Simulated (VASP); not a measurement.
A run of VASP 6.6.1 is set up as follows.

The input INCAR:

```
ALGO = Normal
EDIFF = 1E-6
ENCUT = 500
GGA = PE
GGA_COMPAT = F
ISIF = 2
ISMEAR = 0
LASPH = T
LCHARG = T
LELF = T
LREAL = F
LVHAR = T
LWAVE = F
NBANDS = 12
NELM = 120
PREC = Accurate
SIGMA = 0.05
```

KPOINTS

```
k-points
0
Gamma
  18 18 18
```

POSCAR

```
Au
1.0
    0.0000000000      2.0820822325      2.0820822325
    2.0820822325      0.0000000000      2.0820822325
    2.0820822325      2.0820822325      0.0000000000
Au
1
Direct
    0.0000000000      0.0000000000      0.0000000000
```

Potentials or basis: VASP PAW PBE potentials, release 64 (Au).

Run with:

```sh
$ cat potpaw_PBE.64/Au/POTCAR > POTCAR
$ mpirun -np 1 vasp_std > vasp.out
```

Task: Estimate the pressure.

Result: -0.8 GPa.

Task: What does it give for the band gap on the k mesh?

Result: Zero (an odd number of electrons rules out a gap without spin polarisation).

Caveat: spin-orbit coupling is left out, which moves the levels of the heavy elements.

Timing: the PBE single point behind this took 21 s on one MPI rank of Intel Xeon 8481C. The host was shared with other jobs.
